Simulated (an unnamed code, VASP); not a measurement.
## Cd: VASP beside the unnamed code

```
Cd
1.0
     3.93287    3.93287    0.00000
    -4.09039    4.09039    0.00000
    -1.96643   -1.96643    4.38529
Cd
6
Direct
  0.00000 0.00000 0.00000
  0.16667 0.50000 0.33333
  0.50000 0.50000 0.00000
  0.33333 0.00000 0.66667
  0.66667 0.00000 0.33333
  0.83333 0.50000 0.66667
```

Alike in both runs: functional PBE; k mesh 8 × 6 × 8; occupations gaussian, width 0.1 eV; no spin polarisation.

The unnamed code relaxed the structure, and its values are those at the end. VASP's run is a single point on that final structure, the one shown.

|  | VASP | unnamed code |
| --- | --- | --- |
| version | VASP 6.6.1 | unnamed code |
| potentials or method | VASP PAW PBE potentials, release 64 (Cd) | scalar-relativistic, plane waves, PAW |
| plane-wave cutoff (eV) | 520 | 420 |
| valence electrons in the cell | 72 | 120 |

```tsv
	VASP	unnamed code	unnamed code less VASP
gap on the k mesh at the Fermi level (eV)	none	none	-
pressure (GPa)	0.2	-0.1	-0.26
```

A gap of «none» marks a metal or a gap that the smearing closes. VASP's potentials hold 72 valence electrons a cell and the unnamed code's 120, so a difference there can come from the potentials and not from the codes.
